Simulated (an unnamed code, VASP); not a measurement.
## PbS in VASP and in the unnamed code

File INCAR:

```
PREC = Accurate ; ENCUT = 600
EDIFF = 1E-6 ; ISMEAR = -1
SIGMA = 0.05 ; LREAL = False
LASPH = True ; NELM = 60
ALGO = Normal ; ISIF = 3
LWAVE = False ; LCHARG = False
GGA = RE ; IVDW = 13
IBRION = 2 ; NSW = 60
EDIFFG = -0.01
```

The input KPOINTS:

```
Automatic mesh
0
Gamma
  7 7 6
```

POSCAR

```
PbS
1.0
    2.0799526950     -5.9912968650      0.0000000000
    2.0799526950      5.9912968650      0.0000000000
    0.0000000000      0.0000000000      4.2793209400
Pb S
2 2
Direct
    0.1305633500      0.8694366500      0.2500000000
    0.8694366500      0.1305633500      0.7500000000
    0.3547970900      0.6452029100      0.2500000000
    0.6452029100      0.3547970900      0.7500000000
```

File input.yaml:

```yaml
crystal:
  lattice:
    - [2.079952695, -5.991296865, 0.0]
    - [2.079952695, 5.991296865, 0.0]
    - [0.0, 0.0, 4.27932094]
  atoms:
    - { symbol: Pb, position: [0.13056335, 0.86943665, 0.25] }
    - { symbol: Pb, position: [0.86943665, 0.13056335, 0.75] }
    - { symbol: S, position: [0.35479709, 0.64520291, 0.25] }
    - { symbol: S, position: [0.64520291, 0.35479709, 0.75] }
hamiltonian:
  xc: revpbe
  pseudopotentials: { kind: paw }
  dispersion: d4
kpoints:
  mp_grid: { grid: [7, 7, 6] }
scf:
  occupations: { method: fermi_dirac, width: 0.05 }
output:
  forces: true
  stress: true
relax:
  f_tol: 0.01
  max_steps: 40
  cell: { stress_tol: 0.05 }
```

Alike in both runs: task relaxation of cell and atoms; functional revPBE; dispersion D4; k mesh 7 × 7 × 6; occupations fermi-dirac, width 0.05 eV; no spin polarisation.

|  | VASP | unnamed code |
| --- | --- | --- |
| version | VASP 6.6.1 | unnamed code |
| potentials or method | VASP PAW PBE potentials, release 64 (Pb_d, S) | unnamed-code PAW |
| plane-wave cutoff (eV) | 600 | 420 |
| valence electrons in the cell | 40 | 40 |

```csv
,VASP,unnamed code,unnamed code less VASP
relaxed volume (Å³/atom),25.46,25.44,-0.019
relaxed length of the cell vector where the two differ most in proportion (Å),4.283,4.282,-0.0014
```

VASP's potentials were made for PBE, not for revPBE.

Spin-orbit coupling is off throughout. Noted on the unnamed code's run: odd divisions of the mesh miss points on the zone boundary, where band edges often lie, so the gap on the mesh can be too wide; the plane-wave basis is chosen anew once the cell has moved, so the energies of steps on either side of that aren't comparable.

How long it took:

|  | VASP | unnamed code |
| --- | --- | --- |
| wall time | not given | 106 s |
| run on | 1 core | 2 threads |
| processor | Intel Xeon Platinum 8559C (Emerald Rapids) | AMD EPYC (Zen 3) |
| launch command | `mpirun -np 1 vasp_std > vasp.out` | `dft run input.yaml --threads 2 --pin off --max-ram 5632MiB --backend cpu --events-out ev --progress --plain --runs-dir out` |

Each run was timed once on a shared host, so it is rough. The unnamed code's time covers its whole relaxation, of 8 steps. The unnamed code was a development build. These times show the scale of the cost.
